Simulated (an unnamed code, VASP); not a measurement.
**Two plane-wave programs on Ga2HCl3**

```
Ga H Cl
1.0
     5.73000    0.00000    0.00000
     0.00000    6.78700    0.00000
    -3.73545    0.00000   14.37024
Ga H Cl
8 4 12
Direct
  0.92624 0.76676 0.92060
  0.07376 0.26676 0.57940
  0.07376 0.23324 0.07940
  0.92624 0.73324 0.42060
  0.64875 0.68486 0.64644
  0.35125 0.18486 0.85356
  0.35125 0.31514 0.35356
  0.64875 0.81514 0.14644
  0.85888 0.79584 0.01435
  0.14112 0.29584 0.48565
  0.14112 0.20416 0.98565
  0.85888 0.70416 0.51435
  0.80978 0.48895 0.84347
  0.19022 0.98895 0.65653
  0.19022 0.51105 0.15653
  0.80978 0.01105 0.34347
  0.32659 0.77955 0.93552
  0.67341 0.27955 0.56448
  0.67341 0.22045 0.06448
  0.32659 0.72045 0.43552
  0.78121 0.99894 0.81279
  0.21879 0.49894 0.68721
  0.21879 0.00106 0.18721
  0.78121 0.50106 0.31279
```

Alike in both runs: task electric field gradients; functional PBE; k mesh 5 × 4 × 2; occupations fermi-dirac, width 0.02 eV; no spin polarisation.

```csv
,VASP,unnamed code
version,VASP 6.6.1,unnamed code
potentials or method,"VASP PAW PBE potentials, release 64 (Ga_d, H, Cl)","plane-wave PAW, scalar-relativistic"
plane-wave cutoff (eV),520,420
valence electrons in the cell,192,192
```

The unnamed code gave:

| Quantity | Value |
| --- | --- |
| gap on the k mesh at the Fermi level (eV) | 3.58 |
| pressure (GPa) | 1.3 |
| traceless stress, the component that is largest in VASP (GPa) | -0.41 |
| rms of the force components (eV/Å) | 0.009 |
| size of Vzz on the site where it differs most (V/Å²) | 130.7 |

**Question.** Which values does VASP return?

**Answer.** gap on the k mesh at the Fermi level (eV): 3.59; pressure (GPa): 1.2; traceless stress, the component that is largest in VASP (GPa): -0.42; rms of the force components (eV/Å): 0.011; size of Vzz on the site where it differs most (V/Å²): 122.1.

Atom by atom the forces differ by 0.009 eV/Å (rms over components). The functional is the same, so the differences come from potentials, cutoffs and numerics.

Time and hardware:

- unnamed code: 33 s of wall time on 4 threads of an Arm Neoverse V1, started by `dft run input.yaml --threads 4 --pin off --max-ram 8192MiB --backend cpu --events-out ev --progress --plain --runs-dir out`.

Each time is that of a single run on a shared host, so it is rough. A time includes anything else that the run computed. The unnamed code was a development build. These times show the scale of the cost.
